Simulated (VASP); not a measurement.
# Sb (P4/mmm) in VASP: a series of runs

Sb is run at these levels: PBEsol; tasks: single point.

Program: VASP 6.6.1. These are calculated values, not measurements. Logs are shortened: lines on timing, memory, paths and dates and some standing lists are left out, and cuts for length are marked.

## (1) The cell of the first run

Symmetry: P4/mmm, No. 123, tetragonal system. Conventional cell: a = 3.160 Å, b = 3.160 Å, c = 3.223 Å, α = 90.00°, β = 90.00°, γ = 90.00°. Sb (site symmetry 4/mmm) has 6 Sb at 3.16 to 3.22 Å within 4.2 Å.

## (2) Single point, PBEsol (zz strain of +2 %)

Contents of INCAR:

```
PREC     = Accurate       # precision mode
ENCUT    = 500            # plane-wave cutoff, eV
EDIFF    = 1E-6           # SCF threshold, eV
ISMEAR   = -1             # smearing method
SIGMA    = 0.08           # smearing width, eV
LREAL    = False          # projectors in reciprocal space
LASPH    = True           # aspherical terms in the spheres
NELM     = 120            # most SCF steps
ALGO     = Normal         # electronic algorithm
ISIF     = 2              # what is computed and relaxed
LWAVE    = False          # write WAVECAR
LCHARG   = False          # write CHGCAR
GGA      = PS             # functional
NBANDS   = 8              # bands
GGA_COMPAT= False
```

Contents of KPOINTS:

```
Automatic mesh
0
Gamma
  12 12 12
```

Contents of POSCAR:

```
Sb
1.0
    3.1600000000      0.0000000000      0.0000000000
    0.0000000000      3.1600000000      0.0000000000
    0.0000000000      0.0000000000      3.2232000000
Sb
1
Direct
    0.0000000000      0.0000000000      0.0000000000
```

Potentials or basis: VASP PAW PBE potentials, release 64 (Sb).

Started as:

```bash
> cat potpaw_PBE.64/Sb/POTCAR > POTCAR
> mpirun -np 1 vasp_std > vasp.out
```

OUTCAR:

```text
PREC = Accurate
   ENCUT = 500
   EDIFF = 1E-6
   ISMEAR = -1
   LREAL = False
   LASPH = True
   NELM = 120
   ISIF = 2
   GGA = PS

 ion  position               nearest neighbor table
   1  0.000  0.000  0.000-

  LATTYP: Found a simple tetragonal cell.
 ALAT       =     3.1600000000
 C/A-ratio  =     1.0200000000

  Lattice vectors:

 A1 = (   3.1600000000,   0.0000000000,   0.0000000000)
 A2 = (   0.0000000000,   3.1600000000,   0.0000000000)
 A3 = (   0.0000000000,   0.0000000000,   3.2232000000)

Analysis of symmetry for initial positions (statically):
=====================================================================
 Subroutine PRICEL returns:
 Original cell was already a primitive cell.

 Routine SETGRP: Setting up the symmetry group for a
 simple tetragonal supercell.

 Subroutine GETGRP returns: Found 16 space group operations
 (whereof 16 operations were pure point group operations)
 out of a pool of 16 trial point group operations.

The static configuration has the point symmetry D_4h.

Analysis of symmetry for dynamics (positions and initial velocities):
=====================================================================
 Subroutine PRICEL returns:
 Original cell was already a primitive cell.

 Routine SETGRP: Setting up the symmetry group for a
 simple tetragonal supercell.

 Subroutine GETGRP returns: Found 16 space group operations
 (whereof 16 operations were pure point group operations)
 out of a pool of 16 trial point group operations.

The dynamic configuration has the point symmetry D_4h.

 Subroutine INISYM returns: Found 16 space group operations
 (whereof 16 operations are pure point group operations),
 and found     1 'primitive' translations

----------------------------------------------------------------------------------------

                                     Primitive cell

  volume of cell :      32.1856

  direct lattice vectors                    reciprocal lattice vectors
     3.160000000  0.000000000  0.000000000     0.316455696  0.000000000  0.000000000
     0.000000000  3.160000000  0.000000000     0.000000000  0.316455696  0.000000000
     0.000000000  0.000000000  3.223200000     0.000000000  0.000000000  0.310250683

  length of vectors
     3.160000000  3.160000000  3.223200000     0.316455696  0.316455696  0.310250683

  position of ions in fractional coordinates (direct lattice)
     0.000000000  0.000000000  0.000000000

  ion indices of the primitive-cell ions
   primitive index   ion index
                 1           1

----------------------------------------------------------------------------------------

 KPOINTS: Automatic mesh

Automatic generation of k-mesh.
 Grid dimensions read from file:
 generate k-points for:   12   12   12

 Generating k-lattice:

  Cartesian coordinates                     Fractional coordinates (reciprocal lattice)
     0.026371308  0.000000000  0.000000000     0.083333333  0.000000000  0.000000000
     0.000000000  0.026371308  0.000000000     0.000000000  0.083333333  0.000000000
     0.000000000  0.000000000  0.025854224     0.000000000  0.000000000  0.083333333

  Length of vectors
     0.026371308  0.026371308  0.025854224

  Shift w.r.t. Gamma in fractional coordinates (k-lattice)
     0.000000000  0.000000000  0.000000000

 Subroutine IBZKPT returns following result:
 ===========================================

 Found    196 irreducible k-points:

 Following reciprocal coordinates:
            Coordinates               Weight
  0.000000  0.000000  0.000000      1.000000
  0.083333  0.000000  0.000000      4.000000
  0.166667  0.000000  0.000000      4.000000
  0.250000  0.000000  0.000000      4.000000
  0.333333  0.000000  0.000000      4.000000
  0.416667  0.000000  0.000000      4.000000
[... 16 lines left out ...]
  0.333333  0.333333  0.000000      4.000000
  0.416667  0.333333  0.000000      8.000000
 [... further k-points ...]
   k-points           NKPTS =    196   k-points in BZ     NKDIM =    196   number of bands    NBANDS=      8
   number of dos      NEDOS =    301   number of ions     NIONS =      1
   total plane-waves  NPLWV =  13824
   dimension x,y,z NGX =    24 NGY =   24 NGZ =   24
   dimension x,y,z NGXF=    48 NGYF=   48 NGZF=   48
   ions per type =               1
   NGX,Y,Z   is equivalent  to a cutoff of  12.63, 12.63, 12.38 a.u.
   NGXF,Y,Z  is equivalent  to a cutoff of  25.25, 25.25, 24.76 a.u.
 SYSTEM =  unknown system
   PREC   = accura    normal or accurate (medium, high low for compatibility)
   ISTART =      0    job   : 0-new  1-cont  2-samecut
   ICHARG =      2    charge: 1-file 2-atom 10-const
   ISPIN  =      1    spin polarized calculation?
   LNONCOLLINEAR =      F non collinear calculations
   LSORBIT =      F    spin-orbit coupling
   LASPH  =      T    aspherical Exc in radial PAW
   ENCUT  =  500.0 eV  36.75 Ry    6.06 a.u.   5.76  5.76  5.88*2*pi/ulx,y,z
   NELM   =    120;   NELMIN=  2; NELMDL= -5     # of ELM steps
   EDIFF  = 0.1E-05   stopping-criterion for ELM
   LREAL  =      F    real-space projection
   EDIFFG = 0.1E-04   stopping-criterion for IOM
   NSW    =      0    number of steps for IOM
   IBRION =     -1    ionic relax: 0-MD 1-quasi-New 2-CG
   NFREE  =      0    steps in history (QN), initial steepest desc. (CG)
   ISIF   =      2    stress and relaxation
   ISYM   =      2    0-nonsym 1-usesym 2-fastsym
   POTIM  = 0.5000    time-step for ionic-motion
   TEBEG  =    0.0;   TEEND  =   0.0 temperature during run
   PSTRESS=    0.0 pullay stress
   NELECT =       5.0000    total number of electrons
   NUPDOWN=      -1.0000    fix difference up-down
   EMIN   =  10.00;   EMAX   =-10.00  energy-range for DOS
   EFERMI =   0.00;   METHOD = LEGACY
   ISMEAR =    -1;   SIGMA  =   0.08  broadening in eV -4-tet -1-fermi 0-gaus
   EFERMI_NEDOS =   21; number of points for ismear=-14 and -15
   IALGO  =     38    algorithm
   IMIX   =      4    mixing-type and parameters
     AMIX     =   0.40;   BMIX     =  1.00
     AMIX_MAG =   1.60;   BMIX_MAG =  1.00
  volume/ion in A,a.u.               =      32.19       217.20
  Fermi-wavevector in a.u.,A,eV,Ry     =   0.880057  1.663067 10.537728  0.774501
  Thomas-Fermi vector in A             =   2.000366
   LORBIT       =      0    0 simple, 1 ext, 2 COOP (PROOUT), +10 PAW based schemes
   GGA     = PS    functional components
   LHFCALC =     F    Hartree Fock is set to
   AEXX    =    0.0000 exact exchange contribution
   IVDW    =     0    specifies the selected vdW correction
   LEPSILON=     F    determine dielectric tensor
   LRPA    =     F    only Hartree local field effects (RPA)
 non-spin polarized calculation
  energy-cutoff  :      500.00
  volume of cell :       32.19
 maximum number of plane-waves:       844
 NGX is ok and might be reduce to    24

 number of electron       5.0000001 magnetization

 Free energy of the ion-electron system (eV)
  ---------------------------------------------------
  ext. energy  EPLUGINS =         0.00000000
  ---------------------------------------------------
  free energy    TOTEN  =        -4.46261553 eV

  energy without entropy =       -4.44736517  energy(sigma->0) =       -4.45499035

 E-fermi :   6.1148     XC(G=0):  -9.4371

 val. band max:        6.1008540165   @ k =   0.0833   0.0833   0.1667
 cond. band min:       6.1159485068   @ k =   0.3333   0.3333   0.5000
 fundamental gap:      0.0150944903
 Fermi energy:         6.1148395884

 k-point     1 :       0.0000    0.0000    0.0000
  band No.  band energies     occupation
      1      -5.7786      2.00000
      2       8.7958      0.00000
      3       9.3044      0.00000
      4       9.3044      0.00000
      5      12.7567      0.00000
      6      13.0604      0.00000
      7      13.8158      0.00000
      8      23.2721      0.00000

 k-point     2 :       0.0833    0.0000    0.0000
  band No.  band energies     occupation
      1      -5.6836      2.00000
      2       8.1696      0.00000
      3       8.8875      0.00000
      4       9.3966      0.00000
      5      12.8593      0.00000
      6      13.4566      0.00000
      7      14.7518      0.00000
      8      22.2983      0.00000

 k-point     3 :       0.1667    0.0000    0.0000
  band No.  band energies     occupation
      1      -5.4029      2.00000
      2       6.2311      0.37911
      3       9.1529      0.00000
      4       9.6632      0.00000
      5      13.1032      0.00000
      6      13.7791      0.00000
      7      16.9942      0.00000
      8      20.8270      0.00000

 k-point     4 :       0.2500    0.0000    0.0000
  band No.  band energies     occupation
      1      -4.9532      2.00000
      2       4.3319      2.00000
      3       9.5586      0.00000
      4      10.0707      0.00000
      5      13.4966      0.00000
      6      14.2176      0.00000
      7      19.2198      0.00000
      8      19.4061      0.00000

 k-point     5 :       0.3333    0.0000    0.0000
  band No.  band energies     occupation
      1      -4.3809      2.00000
      2       2.6778      2.00000
      3      10.0349      0.00000
      4      10.5491      0.00000
      5      14.0189      0.00000
      6      14.8206      0.00000
      7      18.1793      0.00000
      8      18.6341      0.00000

 k-point     6 :       0.4167    0.0000    0.0000
  band No.  band energies     occupation
      1      -3.8132      2.00000
      2       1.4470      2.00000
      3      10.4522      0.00000
      4      10.9683      0.00000
      5      14.5872      0.00000
      6      15.5832      0.00000
      7      17.3034      0.00000
      8      17.7264      0.00000

 k-point     7 :       0.5000    0.0000    0.0000
  band No.  band energies     occupation
      1      -3.5442      2.00000
      2       0.9550      2.00000
      3      10.6264      0.00000
      4      11.1434      0.00000
      5      14.8964      0.00000
      6      16.2450      0.00000
      7      16.9722      0.00000
      8      16.9751      0.00000
[... 133 lines left out ...]
 k-point    20 :       0.3333    0.2500    0.0000
  band No.  band energies     occupation
      1      -3.5485      2.00000
      2       3.4542      2.00000
      3       5.6661      1.99270
      4      10.8024      0.00000
      5      12.7763      0.00000
      6      15.0997      0.00000
      7      18.8154      0.00000
      8      19.3186      0.00000

 k-point    21 :       0.4167    0.2500    0.0000
  band No.  band energies     occupation
      1      -2.9741      2.00000
      2       2.2216      2.00000
      3       6.1523      0.76984
      4      11.2204      0.00000
      5      11.7594      0.00000
      6      15.7705      0.00000
      7      17.9635      0.00000
      8      18.1814      0.00000

 k-point    22 :       0.5000    0.2500    0.0000
  band No.  band energies     occupation
      1      -2.7005      2.00000
      2       1.7256      2.00000
      3       6.3708      0.07840
      4      11.3587      0.00000
      5      11.3949      0.00000
      6      16.2722      0.00000
      7      17.5110      0.00000
      8      17.6428      0.00000

 k-point    23 :       0.3333    0.3333    0.0000
  band No.  band energies     occupation
      1      -2.9670      2.00000
      2       3.8209      2.00000
      3       4.1531      2.00000
      4      11.2790      0.00000
      5      11.3519      0.00000
      6      15.6517      0.00000
      7      19.1243      0.00000
      8      19.4336      0.00000

 k-point    24 :       0.4167    0.3333    0.0000
  band No.  band energies     occupation
      1      -2.3839      2.00000
      2       2.7260      2.00000
      3       4.4810      2.00000
      4      10.3078      0.00000
      5      11.6949      0.00000
      6      16.3484      0.00000
      7      18.4282      0.00000
      8      18.7346      0.00000

 [... further k-points ...]

------------------------ aborting loop because EDIFF is reached ----------------------------------------

  FORCE on cell =-STRESS in cart. coord.  units (eV):
  Direction    XX          YY          ZZ          XY          YZ          ZX
  --------------------------------------------------------------------------------------
  -------------------------------------------------------------------------------------
  Total       -1.0065681     -1.0065681     -1.2022007      0.0000000     -0.0000000      0.0000000
  in kB      -50.1062967    -50.1062967    -59.8447614      0.0000000     -0.0000000      0.0000000
  external PRESSURE =     -53.3524516 kB  Pullay stress =       0.0000000 kB

 VOLUME and BASIS-vectors are now :
 -----------------------------------------------------------------------------
  energy-cutoff  :      500.00
  volume of cell :       32.19
      direct lattice vectors                 reciprocal lattice vectors
     3.160000000  0.000000000  0.000000000     0.316455696  0.000000000  0.000000000
     0.000000000  3.160000000  0.000000000     0.000000000  0.316455696  0.000000000
     0.000000000  0.000000000  3.223200000     0.000000000  0.000000000  0.310250683

 POSITION                                       TOTAL-FORCE (eV/Angst)
 -----------------------------------------------------------------------------------
      0.00000      0.00000      0.00000         0.000000      0.000000      0.000000
 -----------------------------------------------------------------------------------
    total drift:                               -0.000000      0.000000     -0.000000

  FREE ENERGIE OF THE ION-ELECTRON SYSTEM (eV)
  ---------------------------------------------------
  free  energy   TOTEN  =        -4.4626155332 eV

  energy  without entropy=       -4.4473651672  energy(sigma->0) =       -4.45499035
```

It took 14 s on 1 thread of Intel Xeon (Emerald Rapids), shared host; peak memory 0.17 GiB.

What came out:

```yaml
Free_energy: -4.4626 eV
Pressure: -5.3 GPa
Band_gap_on_the_k_mesh: zero (an odd number of electrons rules out a gap without spin polarisation)
```

Stress tensor (GPa, compression positive):
```
-5.01  0.00  0.00
 0.00 -5.01  0.00
 0.00  0.00 -5.98
```

Caveat: the cell differs from its parent crystal (zz strain of +2 %); the cell stands under tension; the PAW data sets were made with another functional, which shifts forces and pressure a little; spin-orbit coupling is left out, which moves the levels of the heavy elements; an odd number of electrons without spin polarisation forces a metal; a magnetic or distorted state may lie lower.

[end of part 1 of 2]

The gap in the log of VASP goes by the Fermi energy; the results here count the filled bands.